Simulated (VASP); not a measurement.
# SrTiO3 (Pm-3m) in VASP: a series of runs

SrTiO3 is run at these levels: LDA; tasks: single point.

All numbers are computed with VASP 6.6.1; they aren't measurements. Logs are shortened: lines on timing, memory, paths and dates and some standing lists are left out, and cuts for length are marked.

## Step 1: The cell of the first run

Symmetry: Pm-3m, No. 221, cubic system. Conventional cell: a = 3.900 Å, b = 3.900 Å, c = 3.900 Å, α = 90.00°, β = 90.00°, γ = 90.00°. Sr (site symmetry m-3m) has 12 O at 2.76 Å and 8 Ti at 3.38 Å within 3.6 Å. Ti (site symmetry m-3m) has 6 O at 1.95 Å within 2.6 Å. Within 2.6 Å of O (site symmetry 4/mmm) lie 2 Ti at 1.95 Å.

## Step 2: Single point, LDA

INCAR reads:

```
ALGO = Normal
EDIFF = 1E-6
ENCUT = 600
GGA_COMPAT = F
ISIF = 2
ISMEAR = 0
LASPH = T
LCHARG = F
LREAL = F
LWAVE = F
NBANDS = 28
NELM = 120
PREC = Accurate
SIGMA = 0.1
```

KPOINTS reads:

```
k-points
0
Gamma
  6 6 6
```

POSCAR reads:

```
SrTiO3
1.0
    3.9000000000      0.0000000000      0.0000000000
    0.0000000000      3.9000000000      0.0000000000
    0.0000000000      0.0000000000      3.9000000000
Sr Ti O
1 1 3
Direct
    0.0000000000      0.0000000000      0.0000000000
    0.5000000000      0.5000000000      0.5000000000
    0.5000000000      0.5000000000      0.0000000000
    0.0000000000      0.5000000000      0.5000000000
    0.5000000000      0.0000000000      0.5000000000
```

Potentials or basis: VASP PAW LDA potentials, release 64 (Sr_sv, Ti_sv, O).

On the command line:

```bash
> cat potpaw_LDA.64/Sr_sv/POTCAR potpaw_LDA.64/Ti_sv/POTCAR potpaw_LDA.64/O/POTCAR > POTCAR
> mpirun -np 1 vasp_std > vasp.out
```

OUTCAR:

```text
EDIFF = 1E-6
   ENCUT = 600
   ISIF = 2
   ISMEAR = 0
   LASPH = T
   LREAL = F
   NELM = 120
   PREC = Accurate

 ion  position               nearest neighbor table
   1  0.000  0.000  0.000-   3 2.76   4 2.76   5 2.76   4 2.76   5 2.76   3 2.76   4 2.76   4 2.76
                             3 2.76   5 2.76   5 2.76   3 2.76   2 3.38   2 3.38   2 3.38   2 3.38
   2  0.500  0.500  0.500-   3 1.95   4 1.95   5 1.95   3 1.95   5 1.95   4 1.95   1 3.38   1 3.38
                             1 3.38   1 3.38   1 3.38   1 3.38   1 3.38   1 3.38
   3  0.500  0.500  0.000-   2 1.95   2 1.95   1 2.76   1 2.76   1 2.76   1 2.76
   4  0.000  0.500  0.500-   2 1.95   2 1.95   1 2.76   1 2.76   1 2.76   1 2.76
   5  0.500  0.000  0.500-   2 1.95   2 1.95   1 2.76   1 2.76   1 2.76   1 2.76

  LATTYP: Found a simple cubic cell.
 ALAT       =     3.9000000000

  Lattice vectors:

 A1 = (   3.9000000000,   0.0000000000,   0.0000000000)
 A2 = (   0.0000000000,   3.9000000000,   0.0000000000)
 A3 = (   0.0000000000,   0.0000000000,   3.9000000000)

Analysis of symmetry for initial positions (statically):
=====================================================================
 Subroutine PRICEL returns:
 Original cell was already a primitive cell.

 Routine SETGRP: Setting up the symmetry group for a
 simple cubic supercell.

 Subroutine GETGRP returns: Found 48 space group operations
 (whereof 48 operations were pure point group operations)
 out of a pool of 48 trial point group operations.

The static configuration has the point symmetry O_h .

Analysis of symmetry for dynamics (positions and initial velocities):
=====================================================================
 Subroutine PRICEL returns:
 Original cell was already a primitive cell.

 Routine SETGRP: Setting up the symmetry group for a
 simple cubic supercell.

 Subroutine GETGRP returns: Found 48 space group operations
 (whereof 48 operations were pure point group operations)
 out of a pool of 48 trial point group operations.

The dynamic configuration has the point symmetry O_h .

 Subroutine INISYM returns: Found 48 space group operations
 (whereof 48 operations are pure point group operations),
 and found     1 'primitive' translations

----------------------------------------------------------------------------------------

                                     Primitive cell

  volume of cell :      59.3190

  direct lattice vectors                    reciprocal lattice vectors
     3.900000000  0.000000000  0.000000000     0.256410256  0.000000000  0.000000000
     0.000000000  3.900000000  0.000000000     0.000000000  0.256410256  0.000000000
     0.000000000  0.000000000  3.900000000     0.000000000  0.000000000  0.256410256

  length of vectors
     3.900000000  3.900000000  3.900000000     0.256410256  0.256410256  0.256410256

  position of ions in fractional coordinates (direct lattice)
     0.000000000  0.000000000  0.000000000
     0.500000000  0.500000000  0.500000000
     0.500000000  0.500000000  0.000000000
     0.000000000  0.500000000  0.500000000
     0.500000000  0.000000000  0.500000000

  ion indices of the primitive-cell ions
   primitive index   ion index
                 1           1
                 2           2
                 3           3
                 4           4
                 5           5

----------------------------------------------------------------------------------------

 KPOINTS: k-points

Automatic generation of k-mesh.
 Grid dimensions read from file:
 generate k-points for:    6    6    6

 Generating k-lattice:

  Cartesian coordinates                     Fractional coordinates (reciprocal lattice)
     0.042735043  0.000000000  0.000000000     0.166666667  0.000000000  0.000000000
     0.000000000  0.042735043  0.000000000     0.000000000  0.166666667  0.000000000
     0.000000000  0.000000000  0.042735043     0.000000000  0.000000000  0.166666667

  Length of vectors
     0.042735043  0.042735043  0.042735043

  Shift w.r.t. Gamma in fractional coordinates (k-lattice)
     0.000000000  0.000000000  0.000000000

 Subroutine IBZKPT returns following result:
 ===========================================

 Found     20 irreducible k-points:

 Following reciprocal coordinates:
            Coordinates               Weight
  0.000000  0.000000  0.000000      1.000000
  0.166667  0.000000  0.000000      6.000000
  0.333333  0.000000  0.000000      6.000000
  0.500000  0.000000  0.000000      3.000000
  0.166667  0.166667  0.000000     12.000000
  0.333333  0.166667  0.000000     24.000000
[... 12 lines left out ...]
  0.500000  0.500000  0.333333      6.000000
  0.500000  0.500000  0.500000      1.000000
   k-points           NKPTS =     20   k-points in BZ     NKDIM =     20   number of bands    NBANDS=     28
   number of dos      NEDOS =    301   number of ions     NIONS =      5
   total plane-waves  NPLWV =  32768
   dimension x,y,z NGX =    32 NGY =   32 NGZ =   32
   dimension x,y,z NGXF=    64 NGYF=   64 NGZF=   64
   ions per type =               1   1   3
   NGX,Y,Z   is equivalent  to a cutoff of  13.64, 13.64, 13.64 a.u.
   NGXF,Y,Z  is equivalent  to a cutoff of  27.28, 27.28, 27.28 a.u.
 SYSTEM =  unknown system
   PREC   = accura    normal or accurate (medium, high low for compatibility)
   ISTART =      0    job   : 0-new  1-cont  2-samecut
   ICHARG =      2    charge: 1-file 2-atom 10-const
   ISPIN  =      1    spin polarized calculation?
   LNONCOLLINEAR =      F non collinear calculations
   LSORBIT =      F    spin-orbit coupling
   LASPH  =      T    aspherical Exc in radial PAW
   ENCUT  =  600.0 eV  44.10 Ry    6.64 a.u.   7.79  7.79  7.79*2*pi/ulx,y,z
   NELM   =    120;   NELMIN=  2; NELMDL= -5     # of ELM steps
   EDIFF  = 0.1E-05   stopping-criterion for ELM
   LREAL  =      F    real-space projection
   EDIFFG = 0.1E-04   stopping-criterion for IOM
   NSW    =      0    number of steps for IOM
   IBRION =     -1    ionic relax: 0-MD 1-quasi-New 2-CG
   NFREE  =      0    steps in history (QN), initial steepest desc. (CG)
   ISIF   =      2    stress and relaxation
   ISYM   =      2    0-nonsym 1-usesym 2-fastsym
   POTIM  = 0.5000    time-step for ionic-motion
   TEBEG  =    0.0;   TEEND  =   0.0 temperature during run
   PSTRESS=    0.0 pullay stress
   NELECT =      40.0000    total number of electrons
   NUPDOWN=      -1.0000    fix difference up-down
   EMIN   =  10.00;   EMAX   =-10.00  energy-range for DOS
   EFERMI =   0.00;   METHOD = LEGACY
   ISMEAR =     0;   SIGMA  =   0.10  broadening in eV -4-tet -1-fermi 0-gaus
   EFERMI_NEDOS =   21; number of points for ismear=-14 and -15
   IALGO  =     38    algorithm
   IMIX   =      4    mixing-type and parameters
     AMIX     =   0.40;   BMIX     =  1.00
     AMIX_MAG =   1.60;   BMIX_MAG =  1.00
  volume/ion in A,a.u.               =      11.86        80.06
  Fermi-wavevector in a.u.,A,eV,Ry     =   1.435589  2.712870 28.040474  2.060917
  Thomas-Fermi vector in A             =   2.554871
   LORBIT       =      0    0 simple, 1 ext, 2 COOP (PROOUT), +10 PAW based schemes
   GGA     = CA    functional components
   LHFCALC =     F    Hartree Fock is set to
   AEXX    =    0.0000 exact exchange contribution
   IVDW    =     0    specifies the selected vdW correction
   LEPSILON=     F    determine dielectric tensor
   LRPA    =     F    only Hartree local field effects (RPA)
 non-spin polarized calculation
 Gauss-broadening in eV      SIGMA  =   0.10
  energy-cutoff  :      600.00
  volume of cell :       59.32
 maximum number of plane-waves:      2008
 NGX is ok and might be reduce to    32
   NGX = 15   NGY = 15   NGZ = 15

 number of electron      39.9999980 magnetization

 Free energy of the ion-electron system (eV)
  ---------------------------------------------------
  ext. energy  EPLUGINS =         0.00000000
  ---------------------------------------------------
  free energy    TOTEN  =       -44.15428212 eV

  energy without entropy =      -44.15428212  energy(sigma->0) =      -44.15428212

 E-fermi :   4.5185     XC(G=0): -11.8160

 val. band max:        3.9070843815   @ k =   0.5000   0.5000   0.5000
 cond. band min:       5.6639304003   @ k =   0.0000   0.0000   0.0000
 fundamental gap:      1.7568460188
 Fermi energy:         4.5184832047

 k-point     1 :       0.0000    0.0000    0.0000
  band No.  band energies     occupation
      1     -51.8054      2.00000
      2     -28.5733      2.00000
      3     -28.4603      2.00000
      4     -28.4603      2.00000
      5     -28.4603      2.00000
      6     -13.2376      2.00000
[... 20 lines left out ...]
     27       9.1275      0.00000
     28       9.9302      0.00000

 k-point     2 :       0.1667    0.0000    0.0000
  band No.  band energies     occupation
      1     -51.8050      2.00000
      2     -28.5982      2.00000
      3     -28.4595      2.00000
      4     -28.4595      2.00000
      5     -28.4476      2.00000
      6     -13.2674      2.00000
[... 20 lines left out ...]
     27       9.6124      0.00000
     28      10.5865      0.00000

 k-point     3 :       0.3333    0.0000    0.0000
  band No.  band energies     occupation
      1     -51.8042      2.00000
      2     -28.6421      2.00000
      3     -28.4579      2.00000
      4     -28.4579      2.00000
      5     -28.4276      2.00000
      6     -13.4170      2.00000
[... 20 lines left out ...]
     27      10.6225      0.00000
     28      11.9439      0.00000

 k-point     4 :       0.5000    0.0000    0.0000
  band No.  band energies     occupation
      1     -51.8037      2.00000
      2     -28.6625      2.00000
      3     -28.4571      2.00000
      4     -28.4571      2.00000
      5     -28.4189      2.00000
      6     -13.5098      2.00000
[... 454 lines left out ...]
     27      11.7207      0.00000
     28      12.0664      0.00000

 k-point    19 :       0.5000    0.5000    0.3333
  band No.  band energies     occupation
      1     -51.8008      2.00000
      2     -28.5292      2.00000
      3     -28.5292      2.00000
      4     -28.5121      2.00000
      5     -28.5099      2.00000
      6     -12.0392      2.00000
[... 20 lines left out ...]
     27      11.7862      0.00000
     28      12.3454      0.00000

 k-point    20 :       0.5000    0.5000    0.5000
  band No.  band energies     occupation
      1     -51.8004      2.00000
      2     -28.5282      2.00000
      3     -28.5282      2.00000
      4     -28.5282      2.00000
      5     -28.5071      2.00000
      6     -11.8299      2.00000
[... 20 lines left out ...]
     27      12.3456      0.00000
     28      12.3456      0.00000

------------------------ aborting loop because EDIFF is reached ----------------------------------------

  FORCE on cell =-STRESS in cart. coord.  units (eV):
  Direction    XX          YY          ZZ          XY          YZ          ZX
  --------------------------------------------------------------------------------------
  -------------------------------------------------------------------------------------
  Total       -2.1616509     -2.1616509     -2.1616509      0.0000000      0.0000000      0.0000000
  in kB      -58.3851390    -58.3851390    -58.3851390      0.0000000      0.0000000      0.0000000
  external PRESSURE =     -58.3851390 kB  Pullay stress =       0.0000000 kB

 VOLUME and BASIS-vectors are now :
 -----------------------------------------------------------------------------
  energy-cutoff  :      600.00
  volume of cell :       59.32
      direct lattice vectors                 reciprocal lattice vectors
     3.900000000  0.000000000  0.000000000     0.256410256  0.000000000  0.000000000
     0.000000000  3.900000000  0.000000000     0.000000000  0.256410256  0.000000000
     0.000000000  0.000000000  3.900000000     0.000000000  0.000000000  0.256410256

 POSITION                                       TOTAL-FORCE (eV/Angst)
 -----------------------------------------------------------------------------------
      0.00000      0.00000      0.00000         0.000000      0.000000      0.000000
      1.95000      1.95000      1.95000         0.000000      0.000000      0.000000
      1.95000      1.95000      0.00000         0.000000      0.000000      0.000000
      0.00000      1.95000      1.95000         0.000000      0.000000      0.000000
      1.95000      0.00000      1.95000         0.000000      0.000000      0.000000
 -----------------------------------------------------------------------------------
    total drift:                                0.000000     -0.000000     -0.000000

  FREE ENERGIE OF THE ION-ELECTRON SYSTEM (eV)
  ---------------------------------------------------
  free  energy   TOTEN  =       -44.1542821178 eV

  energy  without entropy=      -44.1542821178  energy(sigma->0) =      -44.15428212
```

It took 47 s on 1 thread of Intel Xeon 8481C, shared host; peak memory 0.18 GiB.

Results:

```
Free energy            : -44.1543 eV
Pressure               : -5.8 GPa
Band gap on the k mesh : 1.76 eV (least direct gap 2.11 eV)
```

Caveat: the cell stands under tension. A k mesh can miss the band edges.

## Step 3: Single point, LDA

This run uses another cell than the first one, of 11.46 Å³/atom.

INCAR reads:

```
PREC     = Accurate       # precision mode
ENCUT    = 600            # plane-wave cutoff, eV
EDIFF    = 1E-6           # SCF threshold, eV
ISMEAR   = 0              # smearing method
SIGMA    = 0.02           # smearing width, eV
LREAL    = False          # projectors in reciprocal space
LASPH    = True           # aspherical terms in the spheres
NELM     = 120            # most SCF steps
ALGO     = Normal         # electronic algorithm
ISIF     = 2              # what is computed and relaxed
LWAVE    = False          # write WAVECAR
LCHARG   = False          # write CHGCAR
NBANDS   = 28             # bands
GGA_COMPAT= False
```

KPOINTS reads:

```
regular mesh
0
Gamma
  8 8 8
```

Changes to POSCAR since step 2:

```diff
@@ -2,5 +2,5 @@
 1.0
-    3.9000000000      0.0000000000      0.0000000000
-    0.0000000000      3.9000000000      0.0000000000
-    0.0000000000      0.0000000000      3.9000000000
+    3.8547971485      0.0000000000      0.0000000000
+    0.0000000000      3.8547971485      0.0000000000
+    0.0000000000      0.0000000000      3.8547971485
 Sr Ti O
```

Potentials or basis: VASP PAW LDA potentials, release 64 (Sr_sv, Ti_sv, O).

On the command line:

```bash
> cat potpaw_LDA.64/Sr_sv/POTCAR potpaw_LDA.64/Ti_sv/POTCAR potpaw_LDA.64/O/POTCAR > POTCAR
> mpirun -np 1 vasp_std > vasp.out
```

OUTCAR:

```text
PREC = Accurate
   ENCUT = 600
   EDIFF = 1E-6
   ISMEAR = 0
   LREAL = False
   LASPH = True
   NELM = 120
   ISIF = 2

 ion  position               nearest neighbor table
   1  0.000  0.000  0.000-   3 2.73   4 2.73   5 2.73   4 2.73   5 2.73   3 2.73   4 2.73   4 2.73
                             3 2.73   5 2.73   5 2.73   3 2.73   2 3.34   2 3.34   2 3.34   2 3.34
   2  0.500  0.500  0.500-   3 1.93   4 1.93   5 1.93   3 1.93   5 1.93   4 1.93   1 3.34   1 3.34
                             1 3.34   1 3.34   1 3.34   1 3.34   1 3.34   1 3.34
   3  0.500  0.500  0.000-   2 1.93   2 1.93   1 2.73   1 2.73   1 2.73   1 2.73
   4  0.000  0.500  0.500-   2 1.93   2 1.93   1 2.73   1 2.73   1 2.73   1 2.73
   5  0.500  0.000  0.500-   2 1.93   2 1.93   1 2.73   1 2.73   1 2.73   1 2.73

  LATTYP: Found a simple cubic cell.
 ALAT       =     3.8547971485

  Lattice vectors:

 A1 = (   3.8547971485,   0.0000000000,   0.0000000000)
 A2 = (   0.0000000000,   3.8547971485,   0.0000000000)
 A3 = (   0.0000000000,   0.0000000000,   3.8547971485)

Analysis of symmetry for initial positions (statically):
=====================================================================
 Subroutine PRICEL returns:
 Original cell was already a primitive cell.

[... 182 lines left out ...]

 k-point     1 :       0.0000    0.0000    0.0000
  band No.  band energies     occupation
      1     -51.3643      2.00000
      2     -28.1762      2.00000
      3     -28.0448      2.00000
      4     -28.0448      2.00000
      5     -28.0448      2.00000
      6     -13.0684      2.00000
[... 733 lines left out ...]
     27      12.7521      0.00000
     28      13.0931      0.00000

 [... further k-points ...]

------------------------ aborting loop because EDIFF is reached ----------------------------------------

  FORCE on cell =-STRESS in cart. coord.  units (eV):
  Direction    XX          YY          ZZ          XY          YZ          ZX
  --------------------------------------------------------------------------------------
  -------------------------------------------------------------------------------------
  Total        0.2810553      0.2810553      0.2810553      0.0000000     -0.0000000      0.0000000
  in kB        7.8613621      7.8613621      7.8613621      0.0000000     -0.0000000      0.0000000
  external PRESSURE =       7.8613621 kB  Pullay stress =       0.0000000 kB

 VOLUME and BASIS-vectors are now :
 -----------------------------------------------------------------------------
  energy-cutoff  :      600.00
  volume of cell :       57.28
      direct lattice vectors                 reciprocal lattice vectors
     3.854797148  0.000000000  0.000000000     0.259417023  0.000000000  0.000000000
     0.000000000  3.854797148  0.000000000     0.000000000  0.259417023  0.000000000
     0.000000000  0.000000000  3.854797148     0.000000000  0.000000000  0.259417023

 POSITION                                       TOTAL-FORCE (eV/Angst)
 -----------------------------------------------------------------------------------
      0.00000      0.00000      0.00000         0.000000      0.000000      0.000000
      1.92740      1.92740      1.92740         0.000000      0.000000      0.000000
      1.92740      1.92740      0.00000         0.000000      0.000000      0.000000
      0.00000      1.92740      1.92740         0.000000      0.000000      0.000000
      1.92740      0.00000      1.92740         0.000000      0.000000      0.000000
 -----------------------------------------------------------------------------------
    total drift:                                0.000000     -0.000000     -0.000000

  FREE ENERGIE OF THE ION-ELECTRON SYSTEM (eV)
  ---------------------------------------------------
  free  energy   TOTEN  =       -44.1835281456 eV

  energy  without entropy=      -44.1835281456  energy(sigma->0) =      -44.18352815
```

stdout:

```text
POSCAR found type information on POSCAR SrTiO
 POSCAR found :  3 types and       5 ions
 scaLAPACK will be used
 LDA part: xc-table for (Slater(with rela. corr.)+CA(PZ))
 , standard interpolation
 POSCAR, INCAR and KPOINTS ok, starting setup
 FFT: planning ... GRIDC
 FFT: planning ... GRID_SOFT
 FFT: planning ... GRID
 WAVECAR not read
 entering main loop
```

Wall time 33 s (1 thread of Intel Xeon 8481C, shared host); peak memory 0.2 GiB.

What came out:

* Free energy: -44.1835 eV
* Pressure: 0.8 GPa
* Band gap on the k mesh: 1.82 eV (least direct gap 2.15 eV)

Levels at points of the mesh, in eV from the valence-band top:
| k point | band 18 | band 19 | band 20 | band 21 | band 22 | band 23 |
| --- | --- | --- | --- | --- | --- | --- |
| (0.00, 0.00, 0.00) | -0.33 | -0.33 | -0.33 | 1.82 | 1.82 | 1.82 |
| (0.50, 0.00, 0.00) | -2.17 | -0.73 | -0.73 | 2.01 | 3.94 | 3.94 |
| (0.50, 0.50, 0.00) | -1.62 | -1.62 | -0.10 | 3.95 | 3.95 | 4.41 |
| (0.50, 0.50, 0.50) | 0.00 | 0.00 | 0.00 | 4.68 | 4.68 | 4.68 |
